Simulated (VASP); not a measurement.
# C in VASP: single point with r2SCAN

Aim: the single point of C with r2SCAN.

Program: VASP 6.6.1. These are calculated values, not measurements. Logs are shortened: lines on timing, memory, paths and dates and some standing lists are left out, and cuts for length are marked.

**1. The cell of the first run**

The cell holds a sheet with vacuum, 2 atoms: a = 2.456 Å, b = 2.456 Å, c = 23.800 Å, α = 90.00°, β = 90.00°, γ = 120.00°.

**2. Single point, r2SCAN**

POSCAR reads:

```
C
1.0
    2.4556490828      0.0000000000      0.0000000000
   -1.2278245414      2.1266544885      0.0000000000
    0.0000000000      0.0000000000     23.8000000000
C
2
Direct
    0.3333333333      0.6666666667      0.2941176471
    0.6666666667      0.3333333333      0.2941176471
```

INCAR.step1 reads:

```
SYSTEM = C
PREC = Accurate ; ENCUT = 580
ISMEAR = 0 ; SIGMA = 0.03
LREAL = .FALSE. ; LASPH = .TRUE.
NELM = 120 ; LDIPOL = .TRUE.
IDIPOL = 3 ; DIPOL = 0.5 0.5 0.294
NBANDS = 11 ; GGA = PE
ALGO = Normal ; EDIFF = 1E-5
LWAVE = .TRUE. ; LCHARG = .FALSE.
GGA_COMPAT = .FALSE. ; NELMDL = -8
```

INCAR.step2 reads:

```
SYSTEM = C
PREC = Accurate ; ENCUT = 580
EDIFF = 1E-6 ; ISMEAR = 0
SIGMA = 0.03 ; LREAL = .FALSE.
LASPH = .TRUE. ; NELM = 120
ALGO = Normal ; ISIF = 2
LWAVE = .FALSE. ; LCHARG = .FALSE.
LDIPOL = .TRUE. ; IDIPOL = 3
DIPOL = 0.5 0.5 0.294 ; METAGGA = R2SCAN
LMIXTAU = .TRUE. ; NBANDS = 11
ISTART = 1 ; GGA_COMPAT = .FALSE.
```

KPOINTS reads:

```
regular mesh
0
G
  18 18 1
  0 0 0
```

Potentials or basis: VASP PAW PBE potentials, release 64 (C).

Run with:

```bash
cat potpaw_PBE.64/C/POTCAR > POTCAR
cp INCAR.step1 INCAR
mpirun -np 1 vasp_std > vasp.out
cp INCAR.step2 INCAR
mpirun -np 1 vasp_std > vasp.out
```

OUTCAR:

```text
SYSTEM = C
   PREC = Accurate
   ENCUT = 580
   EDIFF = 1E-6
   ISMEAR = 0
   LREAL = .FALSE.
   LASPH = .TRUE.
   NELM = 120
   ISIF = 2
   METAGGA = R2SCAN
   ISTART = 1

 ion  position               nearest neighbor table
   1  0.333  0.667  0.294-   2 1.42   2 1.42   2 1.42
   2  0.667  0.333  0.294-   1 1.42   1 1.42   1 1.42

  LATTYP: Found a hexagonal cell.
 ALAT       =     2.4556490828
 C/A-ratio  =     9.6919385456

  Lattice vectors:

 A1 = (   2.4556490828,   0.0000000000,   0.0000000000)
 A2 = (  -1.2278245414,   2.1266544885,   0.0000000000)
 A3 = (   0.0000000000,   0.0000000000,  23.8000000000)

Analysis of symmetry for initial positions (statically):
=====================================================================
 Subroutine PRICEL returns:
 Original cell was already a primitive cell.

 Routine SETGRP: Setting up the symmetry group for a
 hexagonal supercell.

 Subroutine GETGRP returns: Found 24 space group operations
 (whereof 12 operations were pure point group operations)
 out of a pool of 24 trial point group operations.

The static configuration has the point symmetry C_6v.
 The point group associated with its full space group is D_6h.

Analysis of symmetry for dynamics (positions and initial velocities):
=====================================================================
 Subroutine PRICEL returns:
 Original cell was already a primitive cell.

 Routine SETGRP: Setting up the symmetry group for a
 hexagonal supercell.

 Subroutine GETGRP returns: Found 24 space group operations
 (whereof 12 operations were pure point group operations)
 out of a pool of 24 trial point group operations.

The dynamic configuration has the point symmetry C_6v.
 The point group associated with its full space group is D_6h.

 Subroutine INISYM returns: Found 24 space group operations
 (whereof 12 operations are pure point group operations),
 and found     1 'primitive' translations

----------------------------------------------------------------------------------------

                                     Primitive cell

  volume of cell :     124.2911

  direct lattice vectors                    reciprocal lattice vectors
     2.455649083  0.000000000  0.000000000     0.407224309  0.235111064  0.000000000
    -1.227824541  2.126654488  0.000000000     0.000000000  0.470222128  0.000000000
     0.000000000  0.000000000 23.800000000     0.000000000  0.000000000  0.042016807

  length of vectors
     2.455649083  2.455649083 23.800000000     0.470222128  0.470222128  0.042016807

  position of ions in fractional coordinates (direct lattice)
     0.333333333  0.666666667  0.294117647
     0.666666667  0.333333333  0.294117647

  ion indices of the primitive-cell ions
   primitive index   ion index
                 1           1
                 2           2

----------------------------------------------------------------------------------------

 KPOINTS: regular mesh

Automatic generation of k-mesh.
 Grid dimensions read from file:
 generate k-points for:   18   18    1

 Generating k-lattice:

  Cartesian coordinates                     Fractional coordinates (reciprocal lattice)
     0.022623573  0.013061726  0.000000000     0.055555556  0.000000000  0.000000000
     0.000000000  0.026123452  0.000000000     0.000000000  0.055555556  0.000000000
     0.000000000  0.000000000  0.042016807     0.000000000  0.000000000  1.000000000

  Length of vectors
     0.026123452  0.026123452  0.042016807

  Shift w.r.t. Gamma in fractional coordinates (k-lattice)
     0.000000000  0.000000000  0.000000000

 Subroutine IBZKPT returns following result:
 ===========================================

 Found     37 irreducible k-points:

 Following reciprocal coordinates:
            Coordinates               Weight
  0.000000  0.000000  0.000000      1.000000
  0.055556  0.000000  0.000000      6.000000
  0.111111  0.000000  0.000000      6.000000
  0.166667  0.000000  0.000000      6.000000
  0.222222  0.000000  0.000000      6.000000
  0.277778  0.000000  0.000000      6.000000
[... 16 lines left out ...]
  0.333333  0.111111  0.000000     12.000000
  0.388889  0.111111  0.000000     12.000000
 [... further k-points ...]
   k-points           NKPTS =     37   k-points in BZ     NKDIM =     37   number of bands    NBANDS=     11
   number of dos      NEDOS =    301   number of ions     NIONS =      2
   total plane-waves  NPLWV =  76800
   dimension x,y,z NGX =    20 NGY =   20 NGZ =  192
   dimension x,y,z NGXF=    40 NGYF=   40 NGZF=  384
   ions per type =               2
   NGX,Y,Z   is equivalent  to a cutoff of  13.54, 13.54, 13.41 a.u.
   NGXF,Y,Z  is equivalent  to a cutoff of  27.08, 27.08, 26.82 a.u.
 SYSTEM =  C
   PREC   = accura    normal or accurate (medium, high low for compatibility)
   ISTART =      1    job   : 0-new  1-cont  2-samecut
   ICHARG =      0    charge: 1-file 2-atom 10-const
   ISPIN  =      1    spin polarized calculation?
   LNONCOLLINEAR =      F non collinear calculations
   LSORBIT =      F    spin-orbit coupling
   LASPH  =      T    aspherical Exc in radial PAW
   ENCUT  =  580.0 eV  42.63 Ry    6.53 a.u.   4.82  4.82 46.74*2*pi/ulx,y,z
   NELM   =    120;   NELMIN=  2; NELMDL=  0     # of ELM steps
   EDIFF  = 0.1E-05   stopping-criterion for ELM
   LREAL  =      F    real-space projection
   EDIFFG = 0.1E-04   stopping-criterion for IOM
   NSW    =      0    number of steps for IOM
   IBRION =     -1    ionic relax: 0-MD 1-quasi-New 2-CG
   NFREE  =      0    steps in history (QN), initial steepest desc. (CG)
   ISIF   =      2    stress and relaxation
   ISYM   =      2    0-nonsym 1-usesym 2-fastsym
   POTIM  = 0.5000    time-step for ionic-motion
   TEBEG  =    0.0;   TEEND  =   0.0 temperature during run
   PSTRESS=    0.0 pullay stress
   NELECT =       8.0000    total number of electrons
   NUPDOWN=      -1.0000    fix difference up-down
   EMIN   =  10.00;   EMAX   =-10.00  energy-range for DOS
   EFERMI =   0.00;   METHOD = LEGACY
   ISMEAR =     0;   SIGMA  =   0.03  broadening in eV -4-tet -1-fermi 0-gaus
   EFERMI_NEDOS =   21; number of points for ismear=-14 and -15
   IALGO  =     38    algorithm
   IMIX   =      4    mixing-type and parameters
     AMIX     =   0.40;   BMIX     =  1.00
     AMIX_MAG =   1.60;   BMIX_MAG =  1.00
  volume/ion in A,a.u.               =      62.15       419.38
  Fermi-wavevector in a.u.,A,eV,Ry     =   0.656082  1.239815  5.856540  0.430444
  Thomas-Fermi vector in A             =   1.727161
   LORBIT       =      0    0 simple, 1 ext, 2 COOP (PROOUT), +10 PAW based schemes
   METAGGA = R2SCAN    functional components
   LHFCALC =     F    Hartree Fock is set to
   AEXX    =    0.0000 exact exchange contribution
   IVDW    =     0    specifies the selected vdW correction
   LEPSILON=     F    determine dielectric tensor
   LRPA    =     F    only Hartree local field effects (RPA)
 non-spin polarized calculation
 Gauss-broadening in eV      SIGMA  =   0.03
  energy-cutoff  :      580.00
  volume of cell :      124.29
 maximum number of plane-waves:      3985
 NGX is ok and might be reduce to    20

 dipolmoment           0.000000      0.000000      0.000005 electrons x Angstroem

 number of electron       7.9999999 magnetization

 dipolmoment           0.000000      0.000000     -0.000003 electrons x Angstroem

 Free energy of the ion-electron system (eV)
  ---------------------------------------------------
  ext. energy  EPLUGINS =         0.00000000
  ---------------------------------------------------
  free energy    TOTEN  =       -19.84536641 eV

  energy without entropy =      -19.84515745  energy(sigma->0) =      -19.84526193

 E-fermi :  -2.9956     XC(G=0):  -1.8240

 val. band max:       -2.9955602261   @ k =   0.3333   0.3333   0.0000
 cond. band min:      -2.9955601578   @ k =   0.3333   0.3333   0.0000
 fundamental gap:      0.0000000683
 Fermi energy:        -2.9955601919

 k-point     1 :       0.0000    0.0000    0.0000
  band No.  band energies     occupation
      1     -23.8687      2.00000
      2     -11.1455      2.00000
      3      -6.2311      2.00000
      4      -6.2311      2.00000
      5       0.6378      0.00000
      6       1.3299      0.00000
      7       1.3869      0.00000
      8       2.0886      0.00000
      9       2.3585      0.00000
     10       3.5475      0.00000
     11       3.9693      0.00000

 k-point     2 :       0.0556    0.0000    0.0000
  band No.  band energies     occupation
      1     -23.7910      2.00000
      2     -11.0527      2.00000
      3      -6.5538      2.00000
      4      -6.3996      2.00000
      5       0.7388      0.00000
      6       1.4318      0.00000
      7       1.4894      0.00000
      8       2.1905      0.00000
      9       2.4605      0.00000
     10       3.6491      0.00000
     11       4.0703      0.00000

 k-point     3 :       0.1111    0.0000    0.0000
  band No.  band energies     occupation
      1     -23.5585      2.00000
      2     -10.7753      2.00000
      3      -7.4377      2.00000
      4      -6.8463      2.00000
      5       1.0418      0.00000
      6       1.7376      0.00000
      7       1.7970      0.00000
      8       2.4961      0.00000
      9       2.7665      0.00000
     10       3.9535      0.00000
     11       4.3732      0.00000

 k-point     4 :       0.1667    0.0000    0.0000
  band No.  band energies     occupation
      1     -23.1722      2.00000
      2     -10.3167      2.00000
      3      -8.7023      2.00000
      4      -7.4460      2.00000
      5       1.5469      0.00000
      6       2.2465      0.00000
      7       2.3096      0.00000
      8       3.0048      0.00000
      9       3.2766      0.00000
     10       4.4597      0.00000
     11       4.8754      0.00000

 k-point     5 :       0.2222    0.0000    0.0000
  band No.  band energies     occupation
      1     -22.6342      2.00000
      2     -10.1776      2.00000
      3      -9.6835      2.00000
      4      -8.0821      2.00000
      5       2.2533      0.00000
      6       2.9567      0.00000
      7       3.0272      0.00000
      8       3.7140      0.00000
      9       3.9898      0.00000
     10       5.1519      0.00000
     11       5.4813      0.00000
[... 211 lines left out ...]
 k-point    21 :       0.2222    0.1111    0.0000
  band No.  band energies     occupation
      1     -21.7214      2.00000
      2     -11.7427      2.00000
      3      -9.5454      2.00000
      4      -8.6223      2.00000
      5       3.4651      0.00000
      6       3.6738      0.00000
      7       4.1910      0.00000
      8       4.2575      0.00000
      9       4.9389      0.00000
     10       5.2147      0.00000
     11       6.3785      0.00000

 k-point    22 :       0.2778    0.1111    0.0000
  band No.  band energies     occupation
      1     -20.8965      2.00000
      2     -13.2206      2.00000
      3     -10.0898      2.00000
      4      -7.6921      2.00000
      5       2.1094      0.00000
      6       4.5693      0.00000
      7       5.2939      0.00000
      8       5.3846      0.00000
      9       6.0498      0.00000
     10       6.2992      0.00000
     11       6.4842      0.00000

 k-point    23 :       0.3333    0.1111    0.0000
  band No.  band energies     occupation
      1     -19.9424      2.00000
      2     -14.6831      2.00000
      3     -10.4845      2.00000
      4      -6.6752      2.00000
      5       0.5862      0.00000
      6       5.8454      0.00000
      7       6.2889      0.00000
      8       6.5995      0.00000
      9       6.7203      0.00000
     10       7.3570      0.00000
     11       7.6698      0.00000

 k-point    24 :       0.3889    0.1111    0.0000
  band No.  band energies     occupation
      1     -18.8973      2.00000
      2     -16.0480      2.00000
      3     -10.7239      2.00000
      4      -5.7175      2.00000
      5      -0.6945      0.00000
      6       6.1300      0.00000
      7       7.3803      0.00000
      8       8.0812      0.00000
      9       8.2552      0.00000
     10       8.8439      0.00000
     11       9.1913      0.00000

 [... further k-points ...]

------------------------ aborting loop because EDIFF is reached ----------------------------------------

 vacuum level on the upper side and lower side of the slab       (xc-potential included)        -0.066        -0.069

  FORCE on cell =-STRESS in cart. coord.  units (eV):
  Direction    XX          YY          ZZ          XY          YZ          ZX
  --------------------------------------------------------------------------------------
  -------------------------------------------------------------------------------------
  Total        0.0794199      0.0794199     -0.0386500     -0.0000000      0.0000000      0.0000000
  in kB        1.0237643      1.0237643     -0.4982188     -0.0000000      0.0000000      0.0000000
  external PRESSURE =       0.5164366 kB  Pullay stress =       0.0000000 kB

 VOLUME and BASIS-vectors are now :
 -----------------------------------------------------------------------------
  energy-cutoff  :      580.00
  volume of cell :      124.29
      direct lattice vectors                 reciprocal lattice vectors
     2.455649083  0.000000000  0.000000000     0.407224309  0.235111064  0.000000000
    -1.227824541  2.126654488  0.000000000     0.000000000  0.470222128  0.000000000
     0.000000000  0.000000000 23.800000000     0.000000000  0.000000000  0.042016807

 POSITION                                       TOTAL-FORCE (eV/Angst)
 -----------------------------------------------------------------------------------
     -0.00000      1.41777      7.00000         0.000000     -0.000000      0.000000
      1.22782      0.70888      7.00000        -0.000000      0.000000      0.000000
 -----------------------------------------------------------------------------------
    total drift:                               -0.000000     -0.000000     -0.000046

  FREE ENERGIE OF THE ION-ELECTRON SYSTEM (eV)
  ---------------------------------------------------
  free  energy   TOTEN  =       -19.8453664123 eV

  energy  without entropy=      -19.8451574532  energy(sigma->0) =      -19.84526193

 vacuum level on the upper side and lower side of the slab         1.236         1.232
```

Wall time 4.4 min (1 thread of Intel Xeon (Emerald Rapids), shared host); peak memory 0.29 GiB.

What came out:

- Free energy: -19.8454 eV
- Band gap on the k mesh: zero (filled and empty bands touch)

Levels at points of the mesh, in eV from the Fermi level:
```csv
k point,band 1,band 2,band 3,band 4,band 5,band 6,band 7,band 8
"(0.00, 0.00, 0.00)",-20.87,-8.15,-3.24,-3.24,3.63,4.33,4.38,5.08
"(0.50, 0.00, 0.00)",-15.34,-14.11,-6.85,-2.54,1.81,7.76,11.71,11.80
```

Caveat: the PAW data sets were made with another functional, which shifts forces and pressure a little.
